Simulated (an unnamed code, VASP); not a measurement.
Given: the input of a run of VASP 6.6.1 on MnS.

The input INCAR:

```
PREC = Accurate ; ENCUT = 600
EDIFF = 1E-6 ; ISMEAR = -1
SIGMA = 0.05 ; LREAL = False
LASPH = True ; NELM = 150
ALGO = Normal ; ISIF = 3
LWAVE = False ; LCHARG = False
ISPIN = 2 ; MAGMOM = 4 0
LORBIT = 11 ; LMAXMIX = 4
GGA = PS ; IVDW = 13
IBRION = 2 ; NSW = 60
EDIFFG = -0.01
```

The input KPOINTS:

```
Automatic mesh
0
Gamma
  9 9 9
```

Contents of POSCAR:

```
MnS
1.0
    0.0000000000      2.6045000000      2.6045000000
    2.6045000000      0.0000000000      2.6045000000
    2.6045000000      2.6045000000      0.0000000000
Mn S
1 1
Direct
    0.0000000000      0.0000000000      0.0000000000
    0.5000000000      0.5000000000      0.5000000000
```

Potentials or basis: VASP PAW PBE potentials, release 64 (Mn_pv, S).

Launch:

```console
$ cat potpaw_PBE.64/Mn_pv/POTCAR potpaw_PBE.64/S/POTCAR > POTCAR
$ mpirun -np 1 vasp_std > vasp.out
```

Question: Translate it to the unnamed code. Potentials there: unnamed-code PAW.

Answer: As run (the cutoff follows the program's own potentials):

File input.yaml:

```yaml
crystal:
  lattice:
    - [0.0, 2.6045, 2.6045]
    - [2.6045, 0.0, 2.6045]
    - [2.6045, 2.6045, 0.0]
  atoms:
    - { symbol: Mn, position: [0.0, 0.0, 0.0], spin: 4.0 }
    - { symbol: S, position: [0.5, 0.5, 0.5] }
hamiltonian:
  xc: pbesol
  pseudopotentials: { kind: paw }
  dispersion: d4
magnetization:
  spin_polarized: true
kpoints:
  mp_grid: { grid: [9, 9, 9] }
scf:
  occupations: { method: fermi_dirac, width: 0.05 }
output:
  forces: true
  stress: true
  eigenvalues: true
relax:
  f_tol: 0.01
  max_steps: 40
  cell: { stress_tol: 0.05 }
```

Potentials or basis: unnamed-code PAW.

Command:

```sh
$ dft run input.yaml --threads 2 --pin off --max-ram 5632MiB --backend cpu --events-out ev --progress --plain --runs-dir out
```

Both were run:

|  | VASP | unnamed code | unnamed code less VASP |
| --- | --- | --- | --- |
| gap on the k mesh at the Fermi level, each at its own relaxed structure (eV) | none | none | - |
| net moment per atom (μB) | 1.97 | 1.97 | -0.002 |
| size of the moment on the site where the two differ most (μB) | 3.65 | 3.52 | -0.133 |
| relaxed volume (Å³/atom) | 14.48 | 14.45 | -0.030 |
| relaxed length of the cell vector where the two differ most in proportion (Å) | 3.447 | 3.445 | -0.0024 |

VASP's potentials were made for PBE, not for PBEsol. Site moments also hang on the region over which each program counts them. A gap of «none» marks a metal or a gap that the smearing closes. VASP's potentials hold 19 valence electrons a cell and the unnamed code's 21, so a difference there can come from the potentials and not from the codes.

Noted on VASP's run: the volume moved by over 15 %. Noted on the unnamed code's run: the volume moved by over 15 %; the plane-wave basis is chosen anew once the cell has moved, so the energies of steps on either side of that aren't comparable.

How long it took:

- unnamed code: 12 s of wall time on 2 threads of an Arm Neoverse V2, started by `dft run input.yaml --threads 2 --pin off --max-ram 5632MiB --backend cpu --events-out ev --progress --plain --runs-dir out`.

Each run was timed once on a host shared with other jobs, which can slow it. The unnamed code's time covers its whole relaxation, of 7 steps. The unnamed code was a development build.
